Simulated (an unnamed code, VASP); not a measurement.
# One calculation of Hf27GaH9C3O54, two programs

```xyz
94
Lattice="10.7763 0.0000 0.0000 5.3882 9.3326 0.0000 0.0000 0.0000 22.8323" Properties=species:S:1:pos:R:3 pbc="T T T"
Hf    1.7961    1.0370    3.2332
Hf    5.3882    1.0370    3.2332
Hf    8.9803    1.0370    3.2332
Hf    3.5921    4.1478    3.2332
Hf    7.1842    4.1478    3.2332
Hf   10.7763    4.1478    3.2332
Hf    5.3882    7.2587    3.2332
Hf    8.9803    7.2587    3.2332
Hf   12.5724    7.2587    3.2332
Hf   10.7890    2.0774    6.0969
Hf    3.5794    2.0778    6.0973
Hf    7.1835    2.0821    6.1148
Hf   12.5720    5.1648    6.1113
Hf    5.4355    5.2053    6.1384
Hf    8.9331    5.2056    6.1391
Hf   14.3767    8.2939    6.1196
Hf    7.1846    8.2523    6.1223
Hf   10.7681    8.2944    6.1197
Hf   -0.0014   -0.0260    9.0134
Hf    3.5957   -0.0237    9.0125
Hf    7.1847    0.0313    8.9710
Hf    1.7948    3.1260    8.9639
Hf    5.3511    3.1060    8.9903
Hf    9.0169    3.1046    8.9907
Hf    3.5896    6.2442    9.0191
Hf    7.1788    6.2554    9.4596
Hf   10.7731    6.2418    9.0199
O     1.7967    0.9499    9.7645
O     5.4016    1.0250    9.7732
O     8.9664    1.0256    9.7741
O     3.6325    4.1982    9.7614
O     7.1868    3.9652   10.0661
O    10.7395    4.1966    9.7577
O     5.2424    7.3123    9.8697
O     9.1269    7.3090    9.8828
O    12.5728    7.2463    9.7750
O    10.7763    2.0739    3.9665
O     3.5921    2.0739    3.9665
O     7.1842    2.0739    3.9665
O    12.5724    5.1848    3.9665
O     5.3882    5.1848    3.9665
O     8.9803    5.1848    3.9665
O    14.3684    8.2956    3.9665
O     7.1842    8.2956    3.9665
O    10.7763    8.2956    3.9665
O     0.0665    0.0037    6.9021
O     3.5263    0.0057    6.9010
O     7.1828    0.0423    6.8497
O     1.7953    3.0895    6.8708
O     5.3374    3.1414    6.8680
O     9.0313    3.1418    6.8686
O     3.6558    6.1657    6.9100
O     7.1840    6.2323    6.5185
O    10.7137    6.1639    6.9094
O     1.7958    1.0548    5.3524
O     5.3682    1.0360    5.4007
O     9.0000    1.0357    5.4014
O     3.5586    4.1392    5.3641
O     7.1843    4.0705    5.3729
O    10.8096    4.1389    5.3634
O     5.3176    7.3046    5.3648
O     9.0509    7.3045    5.3654
O    12.5723    7.2411    5.4377
O    10.7848    2.0871    8.3162
O     3.5842    2.0880    8.3158
O     7.1844    2.1464    8.2579
O    12.5734    5.1627    8.2713
O     5.6286    5.2138    8.3575
O     8.7428    5.2171    8.3585
O    14.3446    8.3050    8.2331
O     7.1872    8.0870    8.3549
O    10.7964    8.3019    8.2339
O     0.0000    0.0000    2.5000
O     3.5921    0.0000    2.5000
O     7.1842    0.0000    2.5000
O     1.7961    3.1109    2.5000
O     5.3882    3.1109    2.5000
O     8.9803    3.1109    2.5000
O     3.5921    6.2217    2.5000
O     7.1842    6.2217    2.5000
O    10.7763    6.2217    2.5000
C     7.0881    6.5180   11.9083
C     8.9774    3.8037   12.6804
C     5.4566    3.7705   12.7294
H     7.3487    7.4834   11.4315
H     6.0884    6.6705   12.3301
H     7.8313    6.5105   12.7222
H     9.1063    2.7153   12.5909
H     9.0570    4.0597   13.7460
H     9.7995    4.2930   12.1443
H     5.3505    4.1166   13.7663
H     4.6188    4.1714   12.1446
H     5.3847    2.6738   12.7328
Ga    7.2016    4.3325   11.9938
```

Alike in both runs: task single point; functional revPBE; dispersion D3(BJ); k mesh 1 × 1 × 1; occupations gaussian, width 0.03 eV; no spin polarisation.

|  | VASP | unnamed code |
| --- | --- | --- |
| version | VASP 6.6.1 | unnamed code |
| potentials or method | VASP PAW PBE potentials, release 64 (Hf_pv, O, C, H, Ga_d) | scalar-relativistic, plane waves, PAW |
| plane-wave cutoff (eV) | 520 | 420 |
| valence electrons in the cell | 628 | 1060 |

```tsv
	VASP	unnamed code	unnamed code less VASP
rms of the force components (eV/Å)	0.184	0.176	-0.0079
```

VASP's potentials were made for PBE, not for revPBE. VASP's potentials hold 628 valence electrons a cell and the unnamed code's 1060, so a difference there can come from the potentials and not from the codes.

Neither program's run includes spin-orbit coupling.

How long it took:

|  | VASP | unnamed code |
| --- | --- | --- |
| wall time | not given | 13 s |
| run on | 1 core | 4 threads |
| processor | Intel Xeon 8259CL | AMD EPYC 7R13 (Zen 3) |
| GPUs | none | 1 NVIDIA H100 GPU |
| launch command | `mpirun -np 1 vasp_gam > vasp.out` | not recorded |

Each run was timed once on a host shared with other jobs, which can slow it. A time includes anything else that the run computed. The unnamed code was a development build. These times show the scale of the cost.
